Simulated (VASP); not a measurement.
# Zr3AlN3 in VASP: a series of runs

Zr3AlN3 is run at these levels: PBE; tasks: single point.

Everything below comes from runs of VASP 6.6.1. Logs are shortened: lines on timing, memory, paths and dates and some standing lists are left out, and cuts for length are marked.

**1. The cell of the first run**

It takes space group P4/mmm (No. 123, tetragonal). The conventional cell has a = 3.593 Å, b = 3.593 Å, c = 8.994 Å, α = 90.00°, β = 90.00°, γ = 90.00°. Within 3.2 Å of Zr (site symmetry 4mm) lie 4 N at 2.27 Å and 2 Zr at 2.78 to 3.11 Å and 4 Al at 2.90 Å. Zr (site symmetry 4/mmm) has 4 N at 2.54 Å and 2 Zr at 3.11 Å within 3.4 Å. Al (site symmetry 4/mmm) has 4 N at 1.80 Å within 2.4 Å. N (site symmetry mmm) has 2 Al at 1.80 Å and 4 Zr at 2.27 Å within 2.4 Å. N (site symmetry 4/mmm) has 4 Zr at 2.54 Å within 3.4 Å.

The cell was generated, and may not be a known phase.

**2. Single point, PBE**

File INCAR:

```
PREC = Accurate ; ENCUT = 600
EDIFF = 1E-6 ; ISMEAR = 0
SIGMA = 0.15 ; LREAL = False
LASPH = True ; NELM = 120
ALGO = Normal ; ISIF = 2
LWAVE = False ; LCHARG = False
GGA = PE ; NBANDS = 36
GGA_COMPAT = False
```

File KPOINTS:

```
Automatic mesh
0
Gamma
  3 3 2
```

File POSCAR:

```
Zr3AlN3
1.0
    3.5927233185      0.0000000000      0.0000000000
    0.0000000000      3.5927233185      0.0000000000
    0.0000000000      0.0000000000      8.9944060540
Zr Al N
3 1 3
Direct
    0.5000000000      0.5000000000      0.1545052684
    0.5000000000      0.5000000000      0.8454947316
    0.5000000000      0.5000000000      0.5000000000
    0.0000000000      0.0000000000      0.0000000000
    0.0000000000      0.5000000000      0.0000000000
    0.5000000000      0.0000000000      0.0000000000
    0.0000000000      0.0000000000      0.5000000000
```

Potentials or basis: VASP PAW PBE potentials, release 64 (Zr_sv, Al, N).

Started as:

```
$ cat potpaw_PBE.64/Zr_sv/POTCAR potpaw_PBE.64/Al/POTCAR potpaw_PBE.64/N/POTCAR > POTCAR
$ mpirun -np 1 vasp_std > vasp.out
```

OUTCAR:

```text
PREC = Accurate
   ENCUT = 600
   EDIFF = 1E-6
   ISMEAR = 0
   LREAL = False
   LASPH = True
   NELM = 120
   ISIF = 2
   GGA = PE

 ion  position               nearest neighbor table
   1  0.500  0.500  0.155-   5 2.27   6 2.27   6 2.27   5 2.27   2 2.78   4 2.90   4 2.90   4 2.90
                             4 2.90   3 3.11
   2  0.500  0.500  0.845-   5 2.27   6 2.27   6 2.27   5 2.27   1 2.78   4 2.90   4 2.90   4 2.90
                             4 2.90   3 3.11
   3  0.500  0.500  0.500-   7 2.54   7 2.54   7 2.54   7 2.54   1 3.11   2 3.11
   4  0.000  0.000  0.000-   5 1.80   6 1.80   5 1.80   6 1.80   1 2.90   2 2.90   1 2.90   1 2.90
                             2 2.90   2 2.90   1 2.90   2 2.90
   5  0.000  0.500  0.000-   4 1.80   4 1.80   1 2.27   2 2.27   1 2.27   2 2.27
   6  0.500  0.000  0.000-   4 1.80   4 1.80   1 2.27   1 2.27   2 2.27   2 2.27
   7  0.000  0.000  0.500-   3 2.54   3 2.54   3 2.54   3 2.54

  LATTYP: Found a simple tetragonal cell.
 ALAT       =     3.5927233185
 C/A-ratio  =     2.5035064648

  Lattice vectors:

 A1 = (   3.5927233185,   0.0000000000,   0.0000000000)
 A2 = (   0.0000000000,   3.5927233185,   0.0000000000)
 A3 = (   0.0000000000,   0.0000000000,   8.9944060540)

Analysis of symmetry for initial positions (statically):
=====================================================================
 Subroutine PRICEL returns:
 Original cell was already a primitive cell.

 Routine SETGRP: Setting up the symmetry group for a
 simple tetragonal supercell.

 Subroutine GETGRP returns: Found 16 space group operations
 (whereof 16 operations were pure point group operations)
 out of a pool of 16 trial point group operations.

The static configuration has the point symmetry D_4h.

Analysis of symmetry for dynamics (positions and initial velocities):
=====================================================================
 Subroutine PRICEL returns:
 Original cell was already a primitive cell.

 Routine SETGRP: Setting up the symmetry group for a
 simple tetragonal supercell.

 Subroutine GETGRP returns: Found 16 space group operations
 (whereof 16 operations were pure point group operations)
 out of a pool of 16 trial point group operations.

The dynamic configuration has the point symmetry D_4h.

 Subroutine INISYM returns: Found 16 space group operations
 (whereof 16 operations are pure point group operations),
 and found     1 'primitive' translations

----------------------------------------------------------------------------------------

                                     Primitive cell

  volume of cell :     116.0967

  direct lattice vectors                    reciprocal lattice vectors
     3.592723319  0.000000000  0.000000000     0.278340387  0.000000000  0.000000000
     0.000000000  3.592723319  0.000000000     0.000000000  0.278340387  0.000000000
     0.000000000  0.000000000  8.994406054     0.000000000  0.000000000  0.111180215

  length of vectors
     3.592723319  3.592723319  8.994406054     0.278340387  0.278340387  0.111180215

  position of ions in fractional coordinates (direct lattice)
     0.500000000  0.500000000  0.154505268
     0.500000000  0.500000000  0.845494732
     0.500000000  0.500000000  0.500000000
     0.000000000  0.000000000  0.000000000
     0.000000000  0.500000000  0.000000000
     0.500000000  0.000000000  0.000000000
     0.000000000  0.000000000  0.500000000

  ion indices of the primitive-cell ions
   primitive index   ion index
                 1           1
                 2           2
                 3           3
                 4           4
                 5           5
                 6           6
                 7           7

----------------------------------------------------------------------------------------

 KPOINTS: Automatic mesh

Automatic generation of k-mesh.
 Grid dimensions read from file:
 generate k-points for:    3    3    2

 Generating k-lattice:

  Cartesian coordinates                     Fractional coordinates (reciprocal lattice)
     0.092780129  0.000000000  0.000000000     0.333333333  0.000000000  0.000000000
     0.000000000  0.092780129  0.000000000     0.000000000  0.333333333  0.000000000
     0.000000000  0.000000000  0.055590108     0.000000000  0.000000000  0.500000000

  Length of vectors
     0.092780129  0.092780129  0.055590108

  Shift w.r.t. Gamma in fractional coordinates (k-lattice)
     0.000000000  0.000000000  0.000000000

 Subroutine IBZKPT returns following result:
 ===========================================

 Found      6 irreducible k-points:

 Following reciprocal coordinates:
            Coordinates               Weight
  0.000000  0.000000  0.000000      1.000000
  0.333333  0.000000  0.000000      4.000000
  0.333333  0.333333  0.000000      4.000000
  0.000000  0.000000  0.500000      1.000000
  0.333333  0.000000  0.500000      4.000000
  0.333333  0.333333  0.500000      4.000000
   k-points           NKPTS =      6   k-points in BZ     NKDIM =      6   number of bands    NBANDS=     36
   number of dos      NEDOS =    301   number of ions     NIONS =      7
   total plane-waves  NPLWV =  64800
   dimension x,y,z NGX =    30 NGY =   30 NGZ =   72
   dimension x,y,z NGXF=    60 NGYF=   60 NGZF=  144
   ions per type =               3   1   3
   NGX,Y,Z   is equivalent  to a cutoff of  13.88, 13.88, 13.31 a.u.
   NGXF,Y,Z  is equivalent  to a cutoff of  27.76, 27.76, 26.62 a.u.
 SYSTEM =  unknown system
   PREC   = accura    normal or accurate (medium, high low for compatibility)
   ISTART =      0    job   : 0-new  1-cont  2-samecut
   ICHARG =      2    charge: 1-file 2-atom 10-const
   ISPIN  =      1    spin polarized calculation?
   LNONCOLLINEAR =      F non collinear calculations
   LSORBIT =      F    spin-orbit coupling
   LASPH  =      T    aspherical Exc in radial PAW
   ENCUT  =  600.0 eV  44.10 Ry    6.64 a.u.   7.18  7.18 17.96*2*pi/ulx,y,z
   NELM   =    120;   NELMIN=  2; NELMDL= -5     # of ELM steps
   EDIFF  = 0.1E-05   stopping-criterion for ELM
   LREAL  =      F    real-space projection
   EDIFFG = 0.1E-04   stopping-criterion for IOM
   NSW    =      0    number of steps for IOM
   IBRION =     -1    ionic relax: 0-MD 1-quasi-New 2-CG
   NFREE  =      0    steps in history (QN), initial steepest desc. (CG)
   ISIF   =      2    stress and relaxation
   ISYM   =      2    0-nonsym 1-usesym 2-fastsym
   POTIM  = 0.5000    time-step for ionic-motion
   TEBEG  =    0.0;   TEEND  =   0.0 temperature during run
   PSTRESS=    0.0 pullay stress
   NELECT =      54.0000    total number of electrons
   NUPDOWN=      -1.0000    fix difference up-down
   EMIN   =  10.00;   EMAX   =-10.00  energy-range for DOS
   EFERMI =   0.00;   METHOD = LEGACY
   ISMEAR =     0;   SIGMA  =   0.15  broadening in eV -4-tet -1-fermi 0-gaus
   EFERMI_NEDOS =   21; number of points for ismear=-14 and -15
   IALGO  =     38    algorithm
   IMIX   =      4    mixing-type and parameters
     AMIX     =   0.40;   BMIX     =  1.00
     AMIX_MAG =   1.60;   BMIX_MAG =  1.00
  volume/ion in A,a.u.               =      16.59       111.92
  Fermi-wavevector in a.u.,A,eV,Ry     =   1.268429  2.396983 21.890569  1.608911
  Thomas-Fermi vector in A             =   2.401524
   LORBIT       =      0    0 simple, 1 ext, 2 COOP (PROOUT), +10 PAW based schemes
   GGA     = PE    functional components
   LHFCALC =     F    Hartree Fock is set to
   AEXX    =    0.0000 exact exchange contribution
   IVDW    =     0    specifies the selected vdW correction
   LEPSILON=     F    determine dielectric tensor
   LRPA    =     F    only Hartree local field effects (RPA)
 non-spin polarized calculation
 Gauss-broadening in eV      SIGMA  =   0.15
  energy-cutoff  :      600.00
  volume of cell :      116.10
 maximum number of plane-waves:      3878
 NGX is ok and might be reduce to    30
   NGX = 15   NGY = 15   NGZ = 35

 number of electron      53.9999997 magnetization

 Free energy of the ion-electron system (eV)
  ---------------------------------------------------
  ext. energy  EPLUGINS =         0.00000000
  ---------------------------------------------------
  free energy    TOTEN  =       -57.06111675 eV

  energy without entropy =      -57.02369060  energy(sigma->0) =      -57.04240367

 E-fermi :   7.5976     XC(G=0): -10.5023

 val. band max:        7.5751273005   @ k =   0.3333   0.0000   0.5000
 cond. band min:       7.6196922955   @ k =   0.3333   0.3333   0.5000
 fundamental gap:      0.0445649949
 Fermi energy:         7.5976060410

 k-point     1 :       0.0000    0.0000    0.0000
  band No.  band energies     occupation
      1     -42.2218      2.00000
      2     -42.0973      2.00000
      3     -41.7316      2.00000
      4     -20.7658      2.00000
      5     -20.3402      2.00000
      6     -20.3402      2.00000
[... 28 lines left out ...]
     35      10.2888      0.00000
     36      10.3280      0.00000

 k-point     2 :       0.3333    0.0000    0.0000
  band No.  band energies     occupation
      1     -42.2108      2.00000
      2     -42.0877      2.00000
      3     -41.7235      2.00000
      4     -20.7159      2.00000
      5     -20.5641      2.00000
      6     -20.3401      2.00000
[... 28 lines left out ...]
     35      10.2843      0.00000
     36      10.8359      0.00000

 k-point     3 :       0.3333    0.3333    0.0000
  band No.  band energies     occupation
      1     -42.2001      2.00000
      2     -42.0782      2.00000
      3     -41.7156      2.00000
      4     -20.6724      2.00000
      5     -20.5494      2.00000
      6     -20.5266      2.00000
[... 28 lines left out ...]
     35      10.5659      0.00000
     36      10.7351      0.00000

 k-point     4 :       0.0000    0.0000    0.5000
  band No.  band energies     occupation
      1     -42.2208      2.00000
      2     -42.0987      2.00000
      3     -41.7312      2.00000
      4     -20.8041      2.00000
      5     -20.3396      2.00000
      6     -20.3396      2.00000
[... 28 lines left out ...]
     35       9.6901      0.00000
     36       9.6901      0.00000

 k-point     5 :       0.3333    0.0000    0.5000
  band No.  band energies     occupation
      1     -42.2098      2.00000
      2     -42.0891      2.00000
      3     -41.7231      2.00000
      4     -20.7519      2.00000
      5     -20.5677      2.00000
      6     -20.3412      2.00000
[... 28 lines left out ...]
     35      10.0589      0.00000
     36      10.4507      0.00000

 k-point     6 :       0.3333    0.3333    0.5000
  band No.  band energies     occupation
      1     -42.1991      2.00000
      2     -42.0795      2.00000
      3     -41.7152      2.00000
      4     -20.7056      2.00000
      5     -20.5488      2.00000
      6     -20.5347      2.00000
[... 28 lines left out ...]
     35      10.7940      0.00000
     36      11.0035      0.00000

------------------------ aborting loop because EDIFF is reached ----------------------------------------

  FORCE on cell =-STRESS in cart. coord.  units (eV):
  Direction    XX          YY          ZZ          XY          YZ          ZX
  --------------------------------------------------------------------------------------
  -------------------------------------------------------------------------------------
  Total       -0.4006752     -0.4006752     -0.0052377      0.0000000      0.0000000      0.0000000
  in kB       -5.5294641     -5.5294641     -0.0722822      0.0000000      0.0000000      0.0000000
  external PRESSURE =      -3.7104035 kB  Pullay stress =       0.0000000 kB

 VOLUME and BASIS-vectors are now :
 -----------------------------------------------------------------------------
  energy-cutoff  :      600.00
  volume of cell :      116.10
      direct lattice vectors                 reciprocal lattice vectors
     3.592723319  0.000000000  0.000000000     0.278340387  0.000000000  0.000000000
     0.000000000  3.592723319  0.000000000     0.000000000  0.278340387  0.000000000
     0.000000000  0.000000000  8.994406054     0.000000000  0.000000000  0.111180215

 POSITION                                       TOTAL-FORCE (eV/Angst)
 -----------------------------------------------------------------------------------
      1.79636      1.79636      1.38968         0.000000      0.000000      0.101195
      1.79636      1.79636      7.60472        -0.000000      0.000000     -0.101195
      1.79636      1.79636      4.49720        -0.000000     -0.000000      0.000000
      0.00000      0.00000      0.00000        -0.000000     -0.000000      0.000000
      0.00000      1.79636      0.00000        -0.000000     -0.000000      0.000000
      1.79636      0.00000      0.00000        -0.000000     -0.000000      0.000000
      0.00000      0.00000      4.49720        -0.000000     -0.000000      0.000000
 -----------------------------------------------------------------------------------
    total drift:                                0.000000      0.000000      0.000000

  FREE ENERGIE OF THE ION-ELECTRON SYSTEM (eV)
  ---------------------------------------------------
  free  energy   TOTEN  =       -57.0611167452 eV

  energy  without entropy=      -57.0236906039  energy(sigma->0) =      -57.04240367
```

Run time: 56 s. Hardware: 1 thread of Intel Xeon (Emerald Rapids), shared host; peak memory 0.25 GiB.

What came out:

```
Free energy            : -57.0611 eV
Pressure               : -0.4 GPa
Largest force          : 0.101 eV/Å
Band gap on the k mesh : zero (bands 27 and 28 overlap by 0.90 eV)
```

Forces in eV/Å, atoms in the order of the input:
```
Zr   0.000  0.000  0.101
Zr   0.000  0.000 -0.101
Zr   0.000  0.000  0.000
Al   0.000  0.000  0.000
N    0.000  0.000  0.000
N    0.000  0.000  0.000
N    0.000  0.000  0.000
```

Stress tensor (GPa, compression positive):
```
-0.55  0.00  0.00
 0.00 -0.55  0.00
 0.00  0.00 -0.01
```

Levels at points of the mesh, in eV from the Fermi level:
```tsv
k point	band 24	band 25	band 26	band 27	band 28	band 29	band 30	band 31
(0.00, 0.00, 0.00)	-2.28	-1.12	-1.12	-0.34	0.86	0.93	1.20	1.20
(0.00, 0.00, 0.50)	-1.66	-1.13	-1.13	-0.25	0.68	0.77	0.86	1.61
```

Caveat: the k points lie up to 0.58 Å⁻¹ apart, too coarse for converged energies and pressures of a metal.

**3. Single point, PBE (atoms taken out)**

File INCAR:

```
SYSTEM = Zr3AlN3
  PREC = Accurate
  ENCUT = 600
  EDIFF = 1E-6
  ISMEAR = 0
  SIGMA = 0.15
  LREAL = .FALSE.
  LASPH = .TRUE.
  NELM = 120
  ALGO = Normal
  ISIF = 2
  LWAVE = .FALSE.
  LCHARG = .FALSE.
  GGA = PE
  NBANDS = 36
  GGA_COMPAT = .FALSE.
```

File KPOINTS:

```
regular mesh
0
G
  3 3 3
  0 0 0
```

File POSCAR:

```
Zr3AlN3
1.0
    4.4966212950      0.0000000000      0.0000000000
    0.0000000000      4.4966212950      0.0000000000
    0.0000000000      0.0000000000      4.5830844377
Zr Al N
3 1 3
Direct
    0.5000000000      0.0000000000      0.5000000000
    0.5000000000      0.5000000000      0.0000000000
    0.0000000000      0.5000000000      0.5000000000
    0.0000000000      0.0000000000      0.0000000000
    0.5000000000      0.0000000000      0.0000000000
    0.5000000000      0.5000000000      0.5000000000
    0.0000000000      0.5000000000      0.0000000000
```

Potentials or basis: VASP PAW PBE potentials, release 64 (Zr_sv, Al, N).

Started as:

```
$ cat potpaw_PBE.64/Zr_sv/POTCAR potpaw_PBE.64/Al/POTCAR potpaw_PBE.64/N/POTCAR > POTCAR
$ mpirun -np 1 vasp_std > vasp.out
```

Wall time 35 s (1 thread of Intel Xeon (Emerald Rapids), shared host); peak memory 0.22 GiB.

It converged, with:

```yaml
Free_energy: -62.5550 eV
Pressure: -0.1 GPa
Band_gap_on_the_k_mesh: zero (bands 27 and 28 overlap by 2.78 eV)
```

Stress tensor (GPa, compression positive):
```
-0.27  0.00  0.00
 0.00 -0.27  0.00
 0.00  0.00  0.14
```

Levels at points of the mesh, in eV from the Fermi level:
```
           k point  band 24  band 25  band 26  band 27  band 28  band 29  band 30  band 31
(0.00, 0.00, 0.00)    -2.76    -2.76    -2.57    -2.57    -2.57     0.79     1.15     1.15
```

Caveat: the k points lie up to 0.47 Å⁻¹ apart, too coarse for converged energies and pressures of a metal; the cell differs from its parent crystal (atoms taken out).

**4. Single point, PBE**

This run uses another cell than the first one, of 12.72 Å³/atom.

File INCAR:

```
PREC     = Accurate       # precision mode
ENCUT    = 600            # plane-wave cutoff, eV
EDIFF    = 1E-6           # SCF threshold, eV
ISMEAR   = 0              # smearing method
SIGMA    = 0.15           # smearing width, eV
LREAL    = False          # projectors in reciprocal space
LASPH    = True           # aspherical terms in the spheres
NELM     = 120            # most SCF steps
ALGO     = Normal         # electronic algorithm
ISIF     = 2              # what is computed and relaxed
LWAVE    = False          # write WAVECAR
LCHARG   = True           # write CHGCAR
GGA      = PE             # functional
LELF     = True           # ELF
LVHAR    = True         
NBANDS   = 36             # bands
GGA_COMPAT= False
```

File KPOINTS:

```
regular mesh
0
Gamma
  4 4 2
```

File POSCAR:

```
Zr3AlN3
1.0
    3.2608578762      0.0000000000      0.0000000000
    0.0000000000      3.2558788833      0.0000000000
    0.0000000000      0.0000000000      8.3887313309
Zr Al N
3 1 3
Direct
    0.0000000000      0.0000000000      0.0000000000
    0.5000000000      0.5000000000      0.2755829497
    0.5000000000      0.5000000000      0.7244170503
    0.0000000000      0.0000000000      0.5000000000
    0.5000000000      0.5000000000      0.0000000000
    0.0000000000      0.0000000000      0.2648749482
    0.0000000000      0.0000000000      0.7351250518
```

Started as:

```
$ cat potpaw_PBE.64/Zr_sv/POTCAR potpaw_PBE.64/Al/POTCAR potpaw_PBE.64/N/POTCAR > POTCAR
$ mpirun -np 1 vasp_std > vasp.out
```

Run time: 90 s. Hardware: 1 thread of Intel Xeon (Emerald Rapids), shared host; peak memory 0.25 GiB.

Results (log left out):

- Free energy: -64.1759 eV
- Pressure: 0.6 GPa
- Largest force: 0.032 eV/Å
- Band gap on the k mesh: zero (bands 27 and 28 overlap by 3.68 eV)

Forces on the atoms (eV/Å):
```
Zr   0.000  0.000  0.000
Zr   0.000  0.000  0.032
Zr   0.000  0.000 -0.032
Al   0.000  0.000  0.000
N    0.000  0.000  0.000
N    0.000  0.000 -0.026
N    0.000  0.000  0.026
```

Stress tensor (GPa, compression positive):
```
0.62 0.00 0.00
0.00 0.91 0.00
0.00 0.00 0.14
```

Levels at points of the mesh, in eV from the Fermi level:
```
           k point  band 23  band 24  band 25  band 26  band 27  band 28  band 29  band 30  band 31  band 32
(0.00, 0.00, 0.00)    -3.46    -3.25    -3.06    -3.05    -2.23    -1.27     0.45     0.47     0.98     1.00
(0.50, 0.00, 0.00)    -5.57    -5.30    -3.08    -1.29     1.69     1.74     1.85     1.93     2.35     2.82
(0.00, 0.50, 0.00)    -5.58    -5.29    -3.07    -1.28     1.68     1.74     1.83     1.92     2.34     2.85
(0.50, 0.50, 0.00)    -4.49    -4.31    -2.09    -2.08    -1.99    -1.99    -0.38     2.42     2.80     2.80
(0.00, 0.00, 0.50)    -3.15    -2.97    -2.96    -2.50    -1.87    -1.06    -0.21    -0.19     1.68     1.74
(0.50, 0.00, 0.50)    -5.54    -5.35    -3.07    -0.43     1.33     1.93     2.20     2.27     2.45     2.55
(0.00, 0.50, 0.50)    -5.55    -5.35    -3.07    -0.42     1.32     1.92     2.19     2.26     2.44     2.56
(0.50, 0.50, 0.50)    -3.81    -3.81    -3.71    -3.71     0.02     0.03     0.50     1.10     1.10     3.08
```

Caveat: the k points lie up to 0.48 Å⁻¹ apart, too coarse for converged energies and pressures of a metal.

[end of part 1 of 2]

The gap in the log of VASP goes by the Fermi energy; the results here count the filled bands.